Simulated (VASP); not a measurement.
# Cr (Fd-3m) in VASP: single point with PBE

Aim: the single point of Cr with PBE.

Program: VASP 6.6.1. These are calculated values, not measurements. Logs are shortened: lines on timing, memory, paths and dates and some standing lists are left out, and cuts for length are marked.

### 1 The cell of the first run

It takes space group Fd-3m (No. 227, cubic). Conventional cell: a = 4.198 Å, b = 4.198 Å, c = 4.198 Å, α = 90.00°, β = 90.00°, γ = 90.00°. Within 2.4 Å of Cr (site symmetry -43m) lie 4 Cr at 1.82 Å.

This isn't the form of Cr at room conditions, which is bcc.

### 2 Single point, PBE, collinear spin, ferromagnetic start

The input, INCAR:

```
SYSTEM = Cr
PREC = Accurate ; ENCUT = 700
EDIFF = 1E-6 ; ISMEAR = -1
SIGMA = 0.05 ; LREAL = .False.
LASPH = .True. ; NELM = 200
ALGO = Normal ; ISIF = 2
LWAVE = .False. ; LCHARG = .False.
ISPIN = 2 ; MAGMOM = 2 2
LORBIT = 11 ; LMAXMIX = 4
GGA = PE ; NBANDS = 25
GGA_COMPAT = .False.
```

The input, KPOINTS:

```
Automatic mesh
0
Gamma
  15 15 15
  0 0 0
```

The input, POSCAR:

```
Cr
1.0
    0.0000000000      2.0991079179      2.0991079179
    2.0991079179      0.0000000000      2.0991079179
    2.0991079179      2.0991079179      0.0000000000
Cr
2
Direct
   -0.1250000000     -0.1250000000     -0.1250000000
    0.1250000000      0.1250000000      0.1250000000
```

Potentials or basis: VASP PAW PBE potentials, release 64 (Cr_sv).

Run with:

```
$ cat potpaw_PBE.64/Cr_sv/POTCAR > POTCAR
$ mpirun -np 1 vasp_std > vasp.out
```

OUTCAR:

```text
SYSTEM = Cr
   PREC = Accurate
   ENCUT = 700
   EDIFF = 1E-6
   ISMEAR = -1
   LREAL = .False.
   LASPH = .True.
   NELM = 200
   ISIF = 2
   ISPIN = 2
   LORBIT = 11
   GGA = PE

 ion  position               nearest neighbor table
   1  0.875  0.875  0.875-   2 1.82   2 1.82   2 1.82   2 1.82
   2  0.125  0.125  0.125-   1 1.82   1 1.82   1 1.82   1 1.82

  LATTYP: Found a face centered cubic cell.
 ALAT       =     4.1982158358

  Lattice vectors:

 A1 = (   0.0000000000,   2.0991079179,   2.0991079179)
 A2 = (   2.0991079179,   0.0000000000,   2.0991079179)
 A3 = (   2.0991079179,   2.0991079179,   0.0000000000)

Analysis of symmetry for initial positions (statically):
=====================================================================
 Subroutine PRICEL returns:
 Original cell was already a primitive cell.

 Routine SETGRP: Setting up the symmetry group for a
 face centered cubic supercell.

 Subroutine GETGRP returns: Found 48 space group operations
 (whereof 12 operations were pure point group operations)
 out of a pool of 48 trial point group operations.

The static configuration has the point symmetry D_3d.
 The point group associated with its full space group is O_h .

Analysis of symmetry for dynamics (positions and initial velocities):
=====================================================================
 Subroutine PRICEL returns:
 Original cell was already a primitive cell.

 Routine SETGRP: Setting up the symmetry group for a
 face centered cubic supercell.

 Subroutine GETGRP returns: Found 48 space group operations
 (whereof 12 operations were pure point group operations)
 out of a pool of 48 trial point group operations.

The dynamic configuration has the point symmetry D_3d.
 The point group associated with its full space group is O_h .

Analysis of structural, dynamic, and magnetic symmetry:
=====================================================================
 Subroutine PRICEL returns:
 Original cell was already a primitive cell.

 Routine SETGRP: Setting up the symmetry group for a
 face centered cubic supercell.

 Subroutine GETGRP returns: Found 48 space group operations
 (whereof 12 operations were pure point group operations)
 out of a pool of 48 trial point group operations.

The overall configuration has the point symmetry D_3d.
 The point group associated with its full space group is O_h .

 Subroutine INISYM returns: Found 48 space group operations
 (whereof 12 operations are pure point group operations),
 and found     1 'primitive' translations

----------------------------------------------------------------------------------------

                                     Primitive cell

  volume of cell :      18.4984

  direct lattice vectors                    reciprocal lattice vectors
     0.000000000  2.099107918  2.099107918    -0.238196424  0.238196424  0.238196424
     2.099107918  0.000000000  2.099107918     0.238196424 -0.238196424  0.238196424
     2.099107918  2.099107918  0.000000000     0.238196424  0.238196424 -0.238196424

  length of vectors
     2.968586886  2.968586886  2.968586886     0.412568309  0.412568309  0.412568309

  position of ions in fractional coordinates (direct lattice)
     0.875000000  0.875000000  0.875000000
     0.125000000  0.125000000  0.125000000

  ion indices of the primitive-cell ions
   primitive index   ion index
                 1           1
                 2           2

----------------------------------------------------------------------------------------

 KPOINTS: Automatic mesh

Automatic generation of k-mesh.
 Grid dimensions read from file:
 generate k-points for:   15   15   15

 Generating k-lattice:

  Cartesian coordinates                     Fractional coordinates (reciprocal lattice)
    -0.015879762  0.015879762  0.015879762     0.066666667  0.000000000  0.000000000
     0.015879762 -0.015879762  0.015879762     0.000000000  0.066666667  0.000000000
     0.015879762  0.015879762 -0.015879762     0.000000000  0.000000000  0.066666667

  Length of vectors
     0.027504554  0.027504554  0.027504554

  Shift w.r.t. Gamma in fractional coordinates (k-lattice)
     0.000000000  0.000000000  0.000000000

 Subroutine IBZKPT returns following result:
 ===========================================

 Found    120 irreducible k-points:

 Following reciprocal coordinates:
            Coordinates               Weight
  0.000000  0.000000  0.000000      1.000000
  0.066667  0.000000  0.000000      8.000000
  0.133333  0.000000  0.000000      8.000000
  0.200000  0.000000  0.000000      8.000000
  0.266667  0.000000  0.000000      8.000000
  0.333333  0.000000  0.000000      8.000000
[... 16 lines left out ...]
  0.133333  0.133333  0.000000      6.000000
  0.200000  0.133333  0.000000     24.000000
 [... further k-points ...]
   k-points           NKPTS =    120   k-points in BZ     NKDIM =    120   number of bands    NBANDS=     25
   number of dos      NEDOS =    301   number of ions     NIONS =      2
   total plane-waves  NPLWV =  21952
   dimension x,y,z NGX =    28 NGY =   28 NGZ =   28
   dimension x,y,z NGXF=    56 NGYF=   56 NGZF=   56
   ions per type =               2
   NGX,Y,Z   is equivalent  to a cutoff of  15.68, 15.68, 15.68 a.u.
   NGXF,Y,Z  is equivalent  to a cutoff of  31.36, 31.36, 31.36 a.u.
 SYSTEM =  Cr
   PREC   = accura    normal or accurate (medium, high low for compatibility)
   ISTART =      0    job   : 0-new  1-cont  2-samecut
   ICHARG =      2    charge: 1-file 2-atom 10-const
   ISPIN  =      2    spin polarized calculation?
   LNONCOLLINEAR =      F non collinear calculations
   LSORBIT =      F    spin-orbit coupling
   LASPH  =      T    aspherical Exc in radial PAW
   ENCUT  =  700.0 eV  51.45 Ry    7.17 a.u.   6.40  6.40  6.40*2*pi/ulx,y,z
   NELM   =    200;   NELMIN=  2; NELMDL= -5     # of ELM steps
   EDIFF  = 0.1E-05   stopping-criterion for ELM
   LREAL  =      F    real-space projection
   EDIFFG = 0.1E-04   stopping-criterion for IOM
   NSW    =      0    number of steps for IOM
   IBRION =     -1    ionic relax: 0-MD 1-quasi-New 2-CG
   NFREE  =      0    steps in history (QN), initial steepest desc. (CG)
   ISIF   =      2    stress and relaxation
   ISYM   =      2    0-nonsym 1-usesym 2-fastsym
   POTIM  = 0.5000    time-step for ionic-motion
   TEBEG  =    0.0;   TEEND  =   0.0 temperature during run
   PSTRESS=    0.0 pullay stress
   NELECT =      28.0000    total number of electrons
   NUPDOWN=      -1.0000    fix difference up-down
   EMIN   =  10.00;   EMAX   =-10.00  energy-range for DOS
   EFERMI =   0.00;   METHOD = LEGACY
   ISMEAR =    -1;   SIGMA  =   0.05  broadening in eV -4-tet -1-fermi 0-gaus
   EFERMI_NEDOS =   21; number of points for ismear=-14 and -15
   IALGO  =     38    algorithm
   IMIX   =      4    mixing-type and parameters
     AMIX     =   0.40;   BMIX     =  1.00
     AMIX_MAG =   1.60;   BMIX_MAG =  1.00
  volume/ion in A,a.u.               =       9.25        62.42
  Fermi-wavevector in a.u.,A,eV,Ry     =   1.879675  3.552071 48.071802  3.533178
  Thomas-Fermi vector in A             =   2.923447
   LORBIT       =     11    0 simple, 1 ext, 2 COOP (PROOUT), +10 PAW based schemes
   GGA     = PE    functional components
   LHFCALC =     F    Hartree Fock is set to
   AEXX    =    0.0000 exact exchange contribution
   IVDW    =     0    specifies the selected vdW correction
   LEPSILON=     F    determine dielectric tensor
   LRPA    =     F    only Hartree local field effects (RPA)
 spin polarized calculation
  energy-cutoff  :      700.00
  volume of cell :       18.50
 maximum number of plane-waves:       794
 NGX is ok and might be reduce to    28

 number of electron      28.0000011 magnetization       0.0134550

 number of electron      28.0000011 magnetization      -0.0000131

 Free energy of the ion-electron system (eV)
  ---------------------------------------------------
  ext. energy  EPLUGINS =         0.00000000
  ---------------------------------------------------
  free energy    TOTEN  =        -9.61945725 eV

  energy without entropy =       -9.60169134  energy(sigma->0) =       -9.61057429

 E-fermi :  18.1625     XC(G=0): -14.6081

 val. band max:       18.1504886404   @ k =  -0.2667   0.3333   0.0667
 cond. band min:      18.1641738084   @ k =  -0.4000   0.4667   0.0667
 fundamental gap:      0.0136851680
 Fermi energy:        18.1625069181

 spin component 1

 k-point     1 :       0.0000    0.0000    0.0000
  band No.  band energies     occupation
      1     -54.8846      1.00000
      2     -51.5123      1.00000
      3     -26.3462      1.00000
      4     -26.3462      1.00000
      5     -26.3462      1.00000
      6     -23.3601      1.00000
[... 17 lines left out ...]
     24      40.8675      0.00000
     25      40.8675      0.00000
[... 621 lines left out ...]
      3     -26.6264      1.00000
      4     -26.6228      1.00000
      5     -26.1326      1.00000
      6     -23.5411      1.00000
[... 17 lines left out ...]
     24      40.4503      0.00000
     25      41.1112      0.00000

 [... further k-points ...]

 spin component 2

 k-point     1 :       0.0000    0.0000    0.0000
  band No.  band energies     occupation
      1     -54.8846      1.00000
      2     -51.5123      1.00000
      3     -26.3462      1.00000
      4     -26.3462      1.00000
      5     -26.3462      1.00000
      6     -23.3601      1.00000
[... 17 lines left out ...]
     24      40.8675      0.00000
     25      40.8675      0.00000
[... 621 lines left out ...]
      3     -26.6264      1.00000
      4     -26.6228      1.00000
      5     -26.1325      1.00000
      6     -23.5410      1.00000
[... 17 lines left out ...]
     24      40.4503      0.00000
     25      41.0757      0.00000

 [... further k-points ...]

------------------------ aborting loop because EDIFF is reached ----------------------------------------

  FORCE on cell =-STRESS in cart. coord.  units (eV):
  Direction    XX          YY          ZZ          XY          YZ          ZX
  --------------------------------------------------------------------------------------
  -------------------------------------------------------------------------------------
  Total       22.0592815     22.0592815     22.0592815     -0.0000000      0.0000000     -0.0000000
  in kB     1910.5906562   1910.5906562   1910.5906562     -0.0000000      0.0000000     -0.0000000
  external PRESSURE =    1910.5906562 kB  Pullay stress =       0.0000000 kB

 VOLUME and BASIS-vectors are now :
 -----------------------------------------------------------------------------
  energy-cutoff  :      700.00
  volume of cell :       18.50
      direct lattice vectors                 reciprocal lattice vectors
     0.000000000  2.099107918  2.099107918    -0.238196424  0.238196424  0.238196424
     2.099107918  0.000000000  2.099107918     0.238196424 -0.238196424  0.238196424
     2.099107918  2.099107918  0.000000000     0.238196424  0.238196424 -0.238196424

 POSITION                                       TOTAL-FORCE (eV/Angst)
 -----------------------------------------------------------------------------------
      3.67344      3.67344      3.67344        -0.000000      0.000000     -0.000000
      0.52478      0.52478      0.52478         0.000000     -0.000000      0.000000
 -----------------------------------------------------------------------------------
    total drift:                                0.000000     -0.000000     -0.000000

  FREE ENERGIE OF THE ION-ELECTRON SYSTEM (eV)
  ---------------------------------------------------
  free  energy   TOTEN  =        -9.6194572460 eV

  energy  without entropy=       -9.6016913387  energy(sigma->0) =       -9.61057429

 total charge

# of ion       s       p       d       tot
------------------------------------------
    1        2.267   6.002   4.547  12.816
    2        2.267   6.002   4.547  12.816
--------------------------------------------------
tot          4.534  12.003   9.095  25.632

 magnetization (x)

# of ion       s       p       d       tot
------------------------------------------
    1       -0.000   0.000   0.000  -0.000
    2       -0.000   0.000   0.000  -0.000
--------------------------------------------------
tot         -0.000   0.000   0.000  -0.000
```

Run time: 3.8 min. Hardware: 1 thread of Intel Xeon Platinum 8259CL at 2.50GHz (Skylake/Cascade Lake), shared host; peak memory 0.25 GiB.

Results:

| Property | Result |
| --- | --- |
| Free energy | -9.6195 eV |
| Pressure | 191.1 GPa |
| Band gap on the k mesh | zero (filled and empty bands overlap) |
| Net moment | 0.00 μB per cell |
| Valence electrons inside the program's atomic spheres | Cr 12.82 |

Levels at points of the mesh, in eV from the Fermi level:
Spin up:
```tsv
k point	band 10	band 11	band 12	band 13	band 14	band 15	band 16	band 17	band 18	band 19
(0.00, 0.00, 0.00)	-4.48	-4.48	-2.38	-2.38	-2.38	1.56	1.56	1.56	5.43	5.43
```
Spin down:
```tsv
k point	band 11	band 12	band 13	band 14	band 15	band 16	band 17	band 18
(0.00, 0.00, 0.00)	-4.48	-2.38	-2.38	-2.38	1.56	1.56	1.56	5.43
```

Caveat: atoms lie so close that the PAW spheres overlap strongly, which falsifies energies and pressures; the cell stands under pressure; the moments typed at the start vanished in this run.
